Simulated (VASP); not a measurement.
B2SbP, 4 atoms in the cell. The structure is trigonal, space group R3m (No. 160). Conventional cell: a = 3.468 Å, b = 3.468 Å, c = 17.061 Å, α = 90.00°, β = 90.00°, γ = 120.00°. Within 2.6 Å of P (site symmetry 3m) lie 4 B at 1.93 to 2.09 Å. Within 2.9 Å of Sb (site symmetry 3m) lie 4 B at 2.18 to 2.29 Å. Within 2.8 Å of B (site symmetry 3m) lie 3 P at 2.09 Å and 1 Sb at 2.29 Å. B (site symmetry 3m) has 1 P at 1.93 Å and 3 Sb at 2.18 Å within 2.6 Å. 

| Quantity | Value |
| --- | --- |
| Program | VASP 6.6.1 |
| Task | single point |
| Functional | LDA |
| Potentials or basis | VASP PAW LDA potentials, release 64 (P, Sb, B) |
| Cutoff | 500 eV |
| k mesh | 6 × 6 × 6 |
| Occupations | gaussian, width 0.01 eV |
| Spin | no spin polarisation |
| Dipole correction | no |
| Further INCAR settings | ALGO = Normal; EDIFF = 1e-06; NBANDS = 16 |

Potentials or basis: VASP PAW LDA potentials, release 64 (P, Sb, B).

The run is started by

```bash
$ cat potpaw_LDA.64/P/POTCAR potpaw_LDA.64/Sb/POTCAR potpaw_LDA.64/B/POTCAR > POTCAR
$ mpirun -np 1 vasp_std > vasp.out
```

Hardware: 1 thread of Intel Xeon 8481C (shared host).

Task: Estimate the wall time of this run.

Result: It took 80 s on 1 thread of Intel Xeon 8481C, with other jobs on the host, peak memory 0.26 GiB. Counts: scf iterations 12, k points 32.
